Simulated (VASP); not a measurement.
## AlN: single point with PBE

The system is AlN.

```
Al N
1.0
     0.00000    2.17924    2.22400
     2.17924    0.00000    2.22400
     2.17924    2.17924    0.00000
Al N
1 1
Cartesian
  0.0000 0.0000 0.0000
  1.0896 1.0896 1.1120
```

This cell differs from its parent crystal: strained cell.

```
Program                : VASP 6.6.1
Task                   : single point
Functional             : PBE
Potentials or basis    : VASP PAW PBE potentials, release 64 (Al, N)
Cutoff                 : 600 eV
k mesh                 : 8 × 8 × 8
Occupations            : gaussian, width 0.02 eV
Spin                   : no spin polarisation
Dipole correction      : no
Further INCAR settings : ALGO = Normal; EDIFF = 1e-06; NBANDS = 11
```

The pressure is 1.6 GPa and the band gap on the k mesh is 3.25 eV (least direct gap 4.04 eV).

Stress tensor (GPa, compression positive):
```
 2.54  0.00  0.00
 0.00  2.54  0.00
 0.00  0.00 -0.33
```

Levels at points of the mesh, in eV from the valence-band top:
```
           k point  band 1  band 2  band 3  band 4  band 5  band 6  band 7  band 8  band 9
(0.00, 0.00, 0.00)  -14.93   -0.09    0.00    0.00    4.04   12.39   12.39   12.41   17.19
(0.50, 0.00, 0.00)  -12.92   -5.83   -0.59   -0.42    7.21    9.74   10.87   11.22   17.76
(0.50, 0.50, 0.00)  -12.36   -5.02   -1.68   -1.68    3.35    8.71   13.50   15.64   15.64
(0.50, 0.00, 0.50)  -12.27   -4.83   -1.85   -1.84    3.25    8.40   13.86   15.18   15.78
```

It took 19 s on 1 thread of Intel Xeon 8481C (shared host), peak memory 0.16 GiB.

Caveat: the cell differs from its parent crystal (strained cell). A k mesh can miss the band edges.
